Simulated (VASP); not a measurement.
## Ho3N: single point with PBE

The system is Ho3N.

```
Ho N
1.0
     3.76018    0.00000    0.00000
     0.00000    3.76018    0.00000
     0.00000    0.00000    8.99140
Ho N
3 1
Direct
  0.50000 0.50000 0.50000
  0.00000 0.00000 0.78143
  0.00000 0.00000 0.21857
  0.00000 0.00000 0.00000
```

The cell was built from a structure type or drawn by symmetry, and may not be a known phase.

```json
{
 "Program": "VASP 6.6.1",
 "Task": "single point",
 "Functional": "PBE",
 "Potentials or basis": "VASP PAW PBE potentials, release 64 (Ho_3, N), 4f in core",
 "Cutoff": "600 eV",
 "k mesh": "5 × 5 × 3",
 "Occupations": "gaussian, width 0.2 eV",
 "Spin": "no spin polarisation"
}
```

| Item | Value |
| --- | --- |
| Pressure | 1.1 GPa |
| Largest force | 0.473 eV/Å |
| Band gap on the k mesh | zero (bands 16 and 17 overlap by 0.41 eV) |

Forces on the atoms (eV/Å):
```
Ho   0.000  0.000  0.000
Ho   0.000  0.000 -0.473
Ho   0.000  0.000  0.473
N    0.000  0.000  0.000
```

Stress tensor (GPa, compression positive):
```
0.10 0.00 0.00
0.00 0.10 0.00
0.00 0.00 2.98
```

Levels at points of the mesh, in eV from the Fermi level:
```tsv
k point	band 13	band 14	band 15	band 16	band 17	band 18	band 19	band 20
(0.00, 0.00, 0.00)	-1.46	-1.35	-0.74	-0.74	-0.36	0.98	1.81	2.25
```

It took 51 s on 1 thread of Intel(R) Xeon(R) Platinum 8259CL CPU @ 2.50GHz (Skylake/Cascade Lake), on a shared host, peak memory 0.25 GiB.

Caveat: spin-orbit coupling is left out, which moves the levels of the heavy elements; the 4f electrons are frozen in the core, so they carry no moment and show no levels; the run has no spin polarisation. With open d or f shells a metallic result of PBE can be an artefact of self-interaction; +U or a hybrid may open a gap.
